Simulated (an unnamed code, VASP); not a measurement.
**C: VASP beside the unnamed code**

```
C
1.0
     2.41709    0.00000    0.00000
    -1.20854    2.09326    0.00000
     0.00000    0.00000    4.02546
C
4
Direct
  0.33333 0.66667 0.00062
  0.66667 0.33333 0.50062
  0.33333 0.66667 0.37438
  0.66667 0.33333 0.87438
```

Change from the starting cell: hydrostatic strain -3.4%.

Alike in both runs: task single point; functional HSE06; k mesh 9 × 9 × 4; no spin polarisation.

|  | VASP | unnamed code |
| --- | --- | --- |
| version | VASP 6.6.1 | unnamed code |
| potentials or method | VASP PAW PBE potentials, release 64 (C) | plane waves, PAW |
| plane-wave cutoff (eV) | 520 | 420 |
| occupations | gaussian, width 0.01 eV | fixed |
| valence electrons in the cell | 16 | 16 |

|  | VASP | unnamed code | unnamed code less VASP |
| --- | --- | --- | --- |
| gap on the k mesh at the Fermi level (eV) | 3.90 | 3.92 | +0.018 |
| pressure (GPa) | 52.8 | 51.3 | -1.43 |
| traceless stress, the component that is largest in VASP (GPa) | 0.19 | 0.24 | +0.047 |
| rms of the force components (eV/Å) | 0.006 | 0.010 | +0.0036 |

Atom by atom the forces differ by 0.004 eV/Å (rms over components). Both programs put the cell under a high pressure, so it lies far from rest at this level. The unnamed code's warnings: stress exchange threshold loose, stress scf threshold loose.

Cost of the runs:

|  | VASP | unnamed code |
| --- | --- | --- |
| wall time | not given | 28 s |
| run on | 1 core | 4 threads |
| processor | Intel Xeon 6975P-C (Granite Rapids) | Arm Neoverse N1 |
| launch command | `mpirun -np 1 vasp_std > vasp.out` | `dft run input.yaml --threads 4 --pin off --max-ram 3686MiB --backend cpu --events-out ev --progress --plain --runs-dir out` |

Each time is that of a single run on a shared host, so it is rough. A run may also have computed things that aren't shown. The unnamed code was a development build. These times show the scale of the cost.
